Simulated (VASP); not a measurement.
# Mg5Te3 (P4/mmm) in VASP: a series of runs

Mg5Te3 is run at these levels: PBE; tasks: single point.

Everything below comes from runs of VASP 6.6.1. Logs are shortened: lines on timing, memory, paths and dates and some standing lists are left out, and cuts for length are marked.

**1. The cell of the first run**

Symmetry: P4/mmm, No. 123, tetragonal system. Conventional cell: a = 3.982 Å, b = 3.982 Å, c = 13.135 Å, α = 90.00°, β = 90.00°, γ = 90.00°. Within 3.7 Å of Mg (site symmetry 4/mmm) lie 2 Te at 2.81 Å and 8 Mg at 3.27 Å. Mg (site symmetry 4mm) has 6 Mg at 3.09 to 3.98 Å and 8 Te at 3.21 to 3.58 Å within 4.1 Å. Within 4.0 Å of Mg (site symmetry 4mm) lie 4 Te at 3.04 Å and 10 Mg at 3.27 to 3.98 Å. Within 3.8 Å of Te (site symmetry 4mm) lie 9 Mg at 2.81 to 3.58 Å and 1 Te at 3.76 Å. Te (site symmetry 4/mmm) has 8 Mg at 3.21 Å and 6 Te at 3.76 to 3.98 Å within 4.2 Å.

**2. Single point, PBE**

The input, INCAR:

```
ALGO     = Normal         # electronic algorithm
EDIFF    = 1E-6           # SCF threshold, eV
ENCUT    = 600            # plane-wave cutoff, eV
GGA      = PE             # functional
GGA_COMPAT= False        
ISIF     = 2              # what is computed and relaxed
ISMEAR   = 0              # smearing method
LASPH    = True           # aspherical terms in the spheres
LCHARG   = False          # write CHGCAR
LREAL    = False          # projectors in reciprocal space
LWAVE    = False          # write WAVECAR
NBANDS   = 24             # bands
NELM     = 120            # most SCF steps
PREC     = Accurate       # precision mode
SIGMA    = 0.2            # smearing width, eV
```

The input, KPOINTS:

```
k-points
0
Gamma
  4 4 2
```

The input, POSCAR:

```
Mg5Te3
1.0
    3.9823430790      0.0000000000      0.0000000000
    0.0000000000      3.9823430790      0.0000000000
    0.0000000000      0.0000000000     13.1349448736
Mg Te
5 3
Direct
    0.0000000000      0.0000000000      0.5000000000
    0.5000000000      0.5000000000      0.1177141746
    0.5000000000      0.5000000000      0.3730000150
    0.5000000000      0.5000000000      0.8822858254
    0.5000000000      0.5000000000      0.6269999850
    0.0000000000      0.0000000000      0.7140312883
    0.0000000000      0.0000000000      0.0000000000
    0.0000000000      0.0000000000      0.2859687117
```

Potentials or basis: VASP PAW PBE potentials, release 64 (Mg, Te).

Run with:

```console
$ cat potpaw_PBE.64/Mg/POTCAR potpaw_PBE.64/Te/POTCAR > POTCAR
$ mpirun -np 1 vasp_std > vasp.out
```

OUTCAR:

```text
EDIFF = 1E-6
   ENCUT = 600
   GGA = PE
   ISIF = 2
   ISMEAR = 0
   LASPH = True
   LREAL = False
   NELM = 120
   PREC = Accurate

 ion  position               nearest neighbor table
   1  0.000  0.000  0.500-   6 2.81   8 2.81   3 3.27   5 3.27   3 3.27   5 3.27   3 3.27   5 3.27
                             3 3.27   5 3.27
   2  0.500  0.500  0.118-   4 3.09   7 3.21   7 3.21   7 3.21   7 3.21   3 3.35   8 3.58   8 3.58
                             8 3.58   8 3.58
   3  0.500  0.500  0.373-   8 3.04   8 3.04   8 3.04   8 3.04   1 3.27   1 3.27   1 3.27   1 3.27
                             5 3.34   2 3.35
   4  0.500  0.500  0.882-   2 3.09   7 3.21   7 3.21   7 3.21   7 3.21   5 3.35   6 3.58   6 3.58
                             6 3.58   6 3.58
   5  0.500  0.500  0.627-   6 3.04   6 3.04   6 3.04   6 3.04   1 3.27   1 3.27   1 3.27   1 3.27
                             3 3.34   4 3.35
   6  0.000  0.000  0.714-   1 2.81   5 3.04   5 3.04   5 3.04   5 3.04   4 3.58   4 3.58   4 3.58
                             4 3.58
   7  0.000  0.000  0.000-   2 3.21   4 3.21   2 3.21   4 3.21   2 3.21   4 3.21   2 3.21   4 3.21

   8  0.000  0.000  0.286-   1 2.81   3 3.04   3 3.04   3 3.04   3 3.04   2 3.58   2 3.58   2 3.58
                             2 3.58

  LATTYP: Found a simple tetragonal cell.
 ALAT       =     3.9823430790
 C/A-ratio  =     3.2982956549

  Lattice vectors:

 A1 = (   3.9823430790,   0.0000000000,   0.0000000000)
 A2 = (   0.0000000000,   3.9823430790,   0.0000000000)
 A3 = (   0.0000000000,   0.0000000000,  13.1349448736)

Analysis of symmetry for initial positions (statically):
=====================================================================
 Subroutine PRICEL returns:
 Original cell was already a primitive cell.

 Routine SETGRP: Setting up the symmetry group for a
 simple tetragonal supercell.

 Subroutine GETGRP returns: Found 16 space group operations
 (whereof 16 operations were pure point group operations)
 out of a pool of 16 trial point group operations.

The static configuration has the point symmetry D_4h.

Analysis of symmetry for dynamics (positions and initial velocities):
=====================================================================
 Subroutine PRICEL returns:
 Original cell was already a primitive cell.

 Routine SETGRP: Setting up the symmetry group for a
 simple tetragonal supercell.

 Subroutine GETGRP returns: Found 16 space group operations
 (whereof 16 operations were pure point group operations)
 out of a pool of 16 trial point group operations.

The dynamic configuration has the point symmetry D_4h.

 Subroutine INISYM returns: Found 16 space group operations
 (whereof 16 operations are pure point group operations),
 and found     1 'primitive' translations

----------------------------------------------------------------------------------------

                                     Primitive cell

  volume of cell :     208.3078

  direct lattice vectors                    reciprocal lattice vectors
     3.982343079  0.000000000  0.000000000     0.251108451  0.000000000  0.000000000
     0.000000000  3.982343079  0.000000000     0.000000000  0.251108451  0.000000000
     0.000000000  0.000000000 13.134944874     0.000000000  0.000000000  0.076132790

  length of vectors
     3.982343079  3.982343079 13.134944874     0.251108451  0.251108451  0.076132790

  position of ions in fractional coordinates (direct lattice)
     0.000000000  0.000000000  0.500000000
     0.500000000  0.500000000  0.117714175
     0.500000000  0.500000000  0.373000015
     0.500000000  0.500000000  0.882285825
     0.500000000  0.500000000  0.626999985
     0.000000000  0.000000000  0.714031288
     0.000000000  0.000000000  0.000000000
     0.000000000  0.000000000  0.285968712

  ion indices of the primitive-cell ions
   primitive index   ion index
                 1           1
                 2           2
                 3           3
                 4           4
                 5           5
                 6           6
                 7           7
                 8           8

----------------------------------------------------------------------------------------

 KPOINTS: k-points

Automatic generation of k-mesh.
 Grid dimensions read from file:
 generate k-points for:    4    4    2

 Generating k-lattice:

  Cartesian coordinates                     Fractional coordinates (reciprocal lattice)
     0.062777113  0.000000000  0.000000000     0.250000000  0.000000000  0.000000000
     0.000000000  0.062777113  0.000000000     0.000000000  0.250000000  0.000000000
     0.000000000  0.000000000  0.038066395     0.000000000  0.000000000  0.500000000

  Length of vectors
     0.062777113  0.062777113  0.038066395

  Shift w.r.t. Gamma in fractional coordinates (k-lattice)
     0.000000000  0.000000000  0.000000000

 Subroutine IBZKPT returns following result:
 ===========================================

 Found     12 irreducible k-points:

 Following reciprocal coordinates:
            Coordinates               Weight
  0.000000  0.000000  0.000000      1.000000
  0.250000  0.000000  0.000000      4.000000
  0.500000  0.000000  0.000000      2.000000
  0.250000  0.250000  0.000000      4.000000
  0.500000  0.250000  0.000000      4.000000
  0.500000  0.500000  0.000000      1.000000
  0.000000  0.000000  0.500000      1.000000
  0.250000  0.000000  0.500000      4.000000
  0.500000  0.000000  0.500000      2.000000
  0.250000  0.250000  0.500000      4.000000
  0.500000  0.250000  0.500000      4.000000
  0.500000  0.500000  0.500000      1.000000
   k-points           NKPTS =     12   k-points in BZ     NKDIM =     12   number of bands    NBANDS=     24
   number of dos      NEDOS =    301   number of ions     NIONS =      8
   total plane-waves  NPLWV = 110592
   dimension x,y,z NGX =    32 NGY =   32 NGZ =  108
   dimension x,y,z NGXF=    64 NGYF=   64 NGZF=  216
   ions per type =               5   3
   NGX,Y,Z   is equivalent  to a cutoff of  13.36, 13.36, 13.67 a.u.
   NGXF,Y,Z  is equivalent  to a cutoff of  26.72, 26.72, 27.34 a.u.
 SYSTEM =  unknown system
   PREC   = accura    normal or accurate (medium, high low for compatibility)
   ISTART =      0    job   : 0-new  1-cont  2-samecut
   ICHARG =      2    charge: 1-file 2-atom 10-const
   ISPIN  =      1    spin polarized calculation?
   LNONCOLLINEAR =      F non collinear calculations
   LSORBIT =      F    spin-orbit coupling
   LASPH  =      T    aspherical Exc in radial PAW
   ENCUT  =  600.0 eV  44.10 Ry    6.64 a.u.   7.95  7.95 26.23*2*pi/ulx,y,z
   NELM   =    120;   NELMIN=  2; NELMDL= -5     # of ELM steps
   EDIFF  = 0.1E-05   stopping-criterion for ELM
   LREAL  =      F    real-space projection
   EDIFFG = 0.1E-04   stopping-criterion for IOM
   NSW    =      0    number of steps for IOM
   IBRION =     -1    ionic relax: 0-MD 1-quasi-New 2-CG
   NFREE  =      0    steps in history (QN), initial steepest desc. (CG)
   ISIF   =      2    stress and relaxation
   ISYM   =      2    0-nonsym 1-usesym 2-fastsym
   POTIM  = 0.5000    time-step for ionic-motion
   TEBEG  =    0.0;   TEEND  =   0.0 temperature during run
   PSTRESS=    0.0 pullay stress
   NELECT =      28.0000    total number of electrons
   NUPDOWN=      -1.0000    fix difference up-down
   EMIN   =  10.00;   EMAX   =-10.00  energy-range for DOS
   EFERMI =   0.00;   METHOD = LEGACY
   ISMEAR =     0;   SIGMA  =   0.20  broadening in eV -4-tet -1-fermi 0-gaus
   EFERMI_NEDOS =   21; number of points for ismear=-14 and -15
   IALGO  =     38    algorithm
   IMIX   =      4    mixing-type and parameters
     AMIX     =   0.40;   BMIX     =  1.00
     AMIX_MAG =   1.60;   BMIX_MAG =  1.00
  volume/ion in A,a.u.               =      26.04       175.72
  Fermi-wavevector in a.u.,A,eV,Ry     =   0.838608  1.584739  9.568478  0.703263
  Thomas-Fermi vector in A             =   1.952690
   LORBIT       =      0    0 simple, 1 ext, 2 COOP (PROOUT), +10 PAW based schemes
   GGA     = PE    functional components
   LHFCALC =     F    Hartree Fock is set to
   AEXX    =    0.0000 exact exchange contribution
   IVDW    =     0    specifies the selected vdW correction
   LEPSILON=     F    determine dielectric tensor
   LRPA    =     F    only Hartree local field effects (RPA)
 non-spin polarized calculation
 Gauss-broadening in eV      SIGMA  =   0.20
  energy-cutoff  :      600.00
  volume of cell :      208.31
 maximum number of plane-waves:      7008
 NGX is ok and might be reduce to    32

 number of electron      27.9999998 magnetization

 Free energy of the ion-electron system (eV)
  ---------------------------------------------------
  ext. energy  EPLUGINS =         0.00000000
  ---------------------------------------------------
  free energy    TOTEN  =       -19.41104084 eV

  energy without entropy =      -19.35896723  energy(sigma->0) =      -19.38500404

 E-fermi :   4.8296     XC(G=0):  -8.9147

 val. band max:        4.8130222699   @ k =   0.5000   0.0000   0.5000
 cond. band min:       4.8738652273   @ k =   0.2500   0.0000   0.0000
 fundamental gap:      0.0608429574
 Fermi energy:         4.8296196887

 k-point     1 :       0.0000    0.0000    0.0000
  band No.  band energies     occupation
      1      -7.3823      2.00000
      2      -7.1938      2.00000
      3      -6.7419      2.00000
      4      -1.0014      2.00000
      5      -0.5414      2.00000
      6       2.2328      2.00000
[... 16 lines left out ...]
     23       8.3309      0.00000
     24       8.8633      0.00000

 k-point     2 :       0.2500    0.0000    0.0000
  band No.  band energies     occupation
      1      -7.0804      2.00000
      2      -6.9078      2.00000
      3      -6.4526      2.00000
      4      -0.5605      2.00000
      5      -0.0995      2.00000
      6       0.2762      2.00000
[... 16 lines left out ...]
     23       9.9158      0.00000
     24       9.9948      0.00000

 k-point     3 :       0.5000    0.0000    0.0000
  band No.  band energies     occupation
      1      -6.7043      2.00000
      2      -6.5572      2.00000
      3      -6.0956      2.00000
      4      -1.1849      2.00000
      5      -0.6981      2.00000
      6      -0.3798      2.00000
[... 16 lines left out ...]
     23       9.0162      0.00000
     24       9.2448      0.00000

 k-point     4 :       0.2500    0.2500    0.0000
  band No.  band energies     occupation
      1      -6.7966      2.00000
      2      -6.6374      2.00000
      3      -6.1780      2.00000
      4      -0.1398      2.00000
      5       0.3185      2.00000
      6       0.4409      2.00000
[... 16 lines left out ...]
     23       9.7172      0.00000
     24       9.7421      0.00000

 k-point     5 :       0.5000    0.2500    0.0000
  band No.  band energies     occupation
      1      -6.4494      2.00000
      2      -6.3106      2.00000
      3      -5.8441      2.00000
      4      -0.6731      2.00000
      5      -0.2217      2.00000
      6       0.1114      2.00000
[... 127 lines left out ...]
 k-point    10 :       0.2500    0.2500    0.5000
  band No.  band energies     occupation
      1      -6.7578      2.00000
      2      -6.6910      2.00000
      3      -6.1612      2.00000
      4      -0.3668      2.00000
      5       0.4751      2.00000
      6       0.5076      2.00000
[... 16 lines left out ...]
     23       8.1440      0.00000
     24       9.5863      0.00000

 k-point    11 :       0.5000    0.2500    0.5000
  band No.  band energies     occupation
      1      -6.4161      2.00000
      2      -6.3549      2.00000
      3      -5.8317      2.00000
      4      -0.5564      2.00000
      5      -0.4689      2.00000
      6       0.2857      2.00000
[... 16 lines left out ...]
     23       8.8489      0.00000
     24       8.9696      0.00000

 k-point    12 :       0.5000    0.5000    0.5000
  band No.  band energies     occupation
      1      -6.1155      2.00000
      2      -6.0576      2.00000
      3      -5.5352      2.00000
      4       0.3056      2.00000
      5       0.3056      2.00000
      6       0.3698      2.00000
[... 16 lines left out ...]
     23       7.6977      0.00000
     24       8.0404      0.00000

------------------------ aborting loop because EDIFF is reached ----------------------------------------

  FORCE on cell =-STRESS in cart. coord.  units (eV):
  Direction    XX          YY          ZZ          XY          YZ          ZX
  --------------------------------------------------------------------------------------
  -------------------------------------------------------------------------------------
  Total       -0.2290430     -0.2290430      0.0730800      0.0000000      0.0000000      0.0000000
  in kB       -1.7616599     -1.7616599      0.5620869      0.0000000      0.0000000      0.0000000
  external PRESSURE =      -0.9870776 kB  Pullay stress =       0.0000000 kB

 VOLUME and BASIS-vectors are now :
 -----------------------------------------------------------------------------
  energy-cutoff  :      600.00
  volume of cell :      208.31
      direct lattice vectors                 reciprocal lattice vectors
     3.982343079  0.000000000  0.000000000     0.251108451  0.000000000  0.000000000
     0.000000000  3.982343079  0.000000000     0.000000000  0.251108451  0.000000000
     0.000000000  0.000000000 13.134944874     0.000000000  0.000000000  0.076132790

 POSITION                                       TOTAL-FORCE (eV/Angst)
 -----------------------------------------------------------------------------------
      0.00000      0.00000      6.56747         0.000000     -0.000000      0.000000
      1.99117      1.99117      1.54617        -0.000000      0.000000     -0.030610
      1.99117      1.99117      4.89933         0.000000     -0.000000      0.016532
      1.99117      1.99117     11.58878         0.000000      0.000000      0.030610
      1.99117      1.99117      8.23561         0.000000      0.000000     -0.016532
      0.00000      0.00000      9.37876         0.000000     -0.000000     -0.016983
      0.00000      0.00000      0.00000         0.000000     -0.000000      0.000000
      0.00000      0.00000      3.75618         0.000000     -0.000000      0.016983
 -----------------------------------------------------------------------------------
    total drift:                                0.000000      0.000000     -0.000000

  FREE ENERGIE OF THE ION-ELECTRON SYSTEM (eV)
  ---------------------------------------------------
  free  energy   TOTEN  =       -19.4110408446 eV

  energy  without entropy=      -19.3589672307  energy(sigma->0) =      -19.38500404
```

Run time: 62 s. Hardware: 1 thread of Intel Xeon 8481C, shared host; peak memory 0.35 GiB.

What came out:

| Property | Result |
| --- | --- |
| Free energy | -19.4110 eV |
| Pressure | -0.1 GPa |
| Largest force | 0.031 eV/Å |
| Band gap on the k mesh | zero (bands 14 and 15 overlap by 1.64 eV) |

Forces in eV/Å, atoms in the order of the input:
```
Mg   0.000  0.000  0.000
Mg   0.000  0.000 -0.031
Mg   0.000  0.000  0.017
Mg   0.000  0.000  0.031
Mg   0.000  0.000 -0.017
Te   0.000  0.000 -0.017
Te   0.000  0.000  0.000
Te   0.000  0.000  0.017
```

Stress tensor (GPa, compression positive):
```
-0.18  0.00  0.00
 0.00 -0.18  0.00
 0.00  0.00  0.06
```

Levels at points of the mesh, in eV from the Fermi level:
```csv
k point,band 10,band 11,band 12,band 13,band 14,band 15,band 16,band 17,band 18,band 19
"(0.00, 0.00, 0.00)",-1.66,-1.66,-1.26,-1.26,-0.20,0.11,1.02,2.52,3.07,3.32
"(0.50, 0.00, 0.00)",-1.65,-1.13,-0.97,-0.96,-0.53,-0.08,1.89,2.47,2.90,3.22
"(0.50, 0.50, 0.00)",-3.36,-3.20,-2.24,-1.46,-1.37,-0.91,-0.26,-0.26,0.59,1.03
"(0.00, 0.00, 0.50)",-1.75,-1.23,-1.23,-0.88,-0.88,0.60,0.77,2.60,2.74,2.93
"(0.50, 0.00, 0.50)",-2.51,-1.09,-1.03,-0.52,-0.02,0.39,0.73,2.31,3.42,3.53
"(0.50, 0.50, 0.50)",-3.70,-2.60,-2.05,-2.01,-1.36,-0.64,-0.47,-0.47,-0.10,1.94
```

Caveat: the k points lie up to 0.39 Å⁻¹ apart, too coarse for converged energies and pressures of a metal; spin-orbit coupling is left out, which moves the levels of the heavy elements.

**3. Single point, PBE**

This run uses another cell than the first one, of 25.46 Å³/atom.

The input, INCAR:

```
SYSTEM = Mg5Te3
PREC = Accurate
ENCUT = 600
EDIFF = 1E-6
ISMEAR = 0
SIGMA = 0.2
LREAL = .FALSE.
LASPH = .TRUE.
NELM = 120
ALGO = Normal
ISIF = 2
LWAVE = .FALSE.
LCHARG = .TRUE.
GGA = PE
LELF = .TRUE.
LVHAR = .TRUE.
NBANDS = 24
GGA_COMPAT = .FALSE.
```

The input, KPOINTS:

```
regular mesh
0
G
  4 4 2
  0 0 0
```

The input, POSCAR:

```
Mg5Te3
1.0
    3.8677278147      0.0000000000      0.0000000000
    0.0000000000      3.8677278147      0.0000000000
    0.0000000000      0.0000000000     13.6131352917
Mg Te
5 3
Direct
    0.0000000000      0.0000000000      0.2473876770
    0.0000000000      0.0000000000      0.7526123230
    0.0000000000      0.0000000000      0.0000000000
    0.5000000000      0.5000000000      0.3792187504
    0.5000000000      0.5000000000      0.6207812496
    0.5000000000      0.5000000000      0.1426598484
    0.5000000000      0.5000000000      0.8573401516
    0.0000000000      0.0000000000      0.5000000000
```

Potentials or basis: VASP PAW PBE potentials, release 64 (Mg, Te).

Run with:

```console
$ cat potpaw_PBE.64/Mg/POTCAR potpaw_PBE.64/Te/POTCAR > POTCAR
$ mpirun -np 1 vasp_std > vasp.out
```

It took 1.9 min on 1 thread of Intel Xeon 8481C, shared host; peak memory 0.35 GiB.

The run converged. Its results:

- Free energy: -18.9209 eV
- Pressure: -0.1 GPa
- Largest force: 0.065 eV/Å
- Band gap on the k mesh: zero (bands 14 and 15 overlap by 1.81 eV)

Forces on the atoms (eV/Å):
```
Mg   0.000  0.000 -0.065
Mg   0.000  0.000  0.065
Mg   0.000  0.000  0.000
Mg   0.000  0.000  0.004
Mg   0.000  0.000 -0.004
Te   0.000  0.000  0.047
Te   0.000  0.000 -0.047
Te   0.000  0.000  0.000
```

Stress tensor (GPa, compression positive):
```
 0.11  0.00  0.00
 0.00  0.11  0.00
 0.00  0.00 -0.53
```

Levels at points of the mesh, in eV from the Fermi level:
```
           k point  band 10  band 11  band 12  band 13  band 14  band 15  band 16  band 17  band 18  band 19
(0.00, 0.00, 0.00)    -1.46    -1.46    -1.25    -1.25     0.09     0.67     0.97     1.76     2.67     3.20
(0.50, 0.00, 0.00)    -1.99    -0.74    -0.73    -0.48    -0.45     0.22     0.52     0.89     3.45     3.81
(0.50, 0.50, 0.00)    -3.34    -3.07    -2.09    -1.89    -1.50    -0.81    -0.11    -0.11     0.27     0.27
(0.00, 0.00, 0.50)    -1.58    -1.21    -1.21    -0.95    -0.86     0.56     1.07     1.42     2.81     2.92
(0.50, 0.00, 0.50)    -1.38    -1.17    -1.03    -0.74    -0.73    -0.45     1.40     2.35     2.71     3.52
(0.50, 0.50, 0.50)    -3.30    -3.09    -2.35    -1.72    -1.14    -1.13    -0.49    -0.49     1.14     1.14
```

Caveat: the k points lie up to 0.41 Å⁻¹ apart, too coarse for converged energies and pressures of a metal; spin-orbit coupling is left out, which moves the levels of the heavy elements.

(Continued in part 2 of 2.)

The gap in the log of VASP goes by the Fermi energy; the results here count the filled bands.